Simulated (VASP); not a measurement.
Input of a VASP 6.6.1 run:

The input INCAR:

```
ALGO     = Normal         # electronic algorithm
EDIFF    = 1E-6           # SCF threshold, eV
ENCUT    = 500            # plane-wave cutoff, eV
GGA      = PE             # functional
GGA_COMPAT= F            
ISIF     = 2              # what is computed and relaxed
ISMEAR   = 0              # smearing method
LASPH    = T              # aspherical terms in the spheres
LCHARG   = T              # write CHGCAR
LELF     = T              # ELF
LREAL    = F              # projectors in reciprocal space
LVHAR    = T            
LWAVE    = F              # write WAVECAR
NBANDS   = 17             # bands
NELM     = 120            # most SCF steps
PREC     = Accurate       # precision mode
SIGMA    = 0.1            # smearing width, eV
```

The input KPOINTS:

```
k-points
0
Gamma
  9 9 4
```

File POSCAR:

```
Pt
1.0
    2.7743674577      0.0000000000      0.0000000000
   -1.3871837288      2.4026726978      0.0000000000
    0.0000000000      0.0000000000      4.5305420584
Pt
2
Direct
    0.3333333333      0.6666666667      0.2500000000
    0.6666666667      0.3333333333      0.7500000000
```

Potentials or basis: VASP PAW PBE potentials, release 64 (Pt).

Run with:

```bash
$ cat potpaw_PBE.64/Pt/POTCAR > POTCAR
$ mpirun -np 1 vasp_std > vasp.out
```

Q: Estimate the band gap on the k mesh.

A: Zero (bands 10 and 11 overlap by 1.15 eV).

Q: Predict the pressure.

A: 11.1 GPa.

Stress tensor (GPa, compression positive):
```
 8.19  0.00  0.00
 0.00  8.19  0.00
 0.00  0.00 16.89
```

Caveat: the stress differs along the axes, from 8 to 17 GPa; spin-orbit coupling is left out, which moves the levels of the heavy elements.

Time and hardware: the PBE single point behind this (2 atoms in its input) took 13 s of wall time on one MPI rank of Intel Xeon (Emerald Rapids). The host was shared with other jobs.
